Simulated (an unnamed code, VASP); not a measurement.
# Al16Cu: VASP beside the unnamed code

```
Al Cu
1.0
     5.63146    0.00000    0.00000
     0.00000    7.96409    0.00000
     0.00000    0.00000   21.32889
Al Cu
16 1
Direct
  0.25000 0.25000 0.18754
  0.25000 0.75000 0.18754
  0.75000 0.25000 0.18754
  0.75000 0.75000 0.18754
  0.00000 0.00000 0.25355
  0.00000 0.50000 0.25355
  0.50000 0.00000 0.25355
  0.50000 0.50000 0.25355
  0.25000 0.25000 0.32256
  0.25000 0.75000 0.32256
  0.75000 0.25000 0.32256
  0.75000 0.75000 0.32256
  0.00000 0.00000 0.38581
  0.00000 0.50000 0.38581
  0.50000 0.00000 0.38581
  0.50000 0.50000 0.38581
  0.25000 0.25000 0.51709
```

Alike in both runs: task single point; functional PBE; dispersion D3(BJ); k mesh 5 × 4 × 1; occupations gaussian, width 0.1 eV; no spin polarisation.

|  | VASP | unnamed code |
| --- | --- | --- |
| version | VASP 6.6.1 | unnamed code |
| potentials or method | VASP PAW PBE potentials, release 64 (Al, Cu) | scalar-relativistic, plane waves, PAW |
| plane-wave cutoff (eV) | 520 | 420 |
| valence electrons in the cell | 59 | 67 |

|  | VASP | unnamed code | unnamed code less VASP |
| --- | --- | --- | --- |
| gap on the k mesh at the Fermi level (eV) | none | none | - |
| rms of the force components (eV/Å) | 0.186 | 0.188 | +0.0010 |
| work function, face that differs most (eV) | 4.38 | 4.39 | +0.009 |

Atom by atom the forces differ by 0.001 eV/Å (rms over components). A gap of «none» marks a metal or a gap that the smearing closes. VASP's potentials hold 59 valence electrons a cell and the unnamed code's 67, so a difference there can come from the potentials and not from the codes.

Cost of the runs:

- unnamed code: 47 s of wall time on 1 thread of an Arm Neoverse V2, started by `dft run input.yaml --threads 1 --pin off --max-ram 3072MiB --backend cpu --events-out ev --progress --plain --runs-dir out`.

Each run was timed once on a shared host, so it is rough. A time includes anything else that the run computed. The unnamed code was a development build.
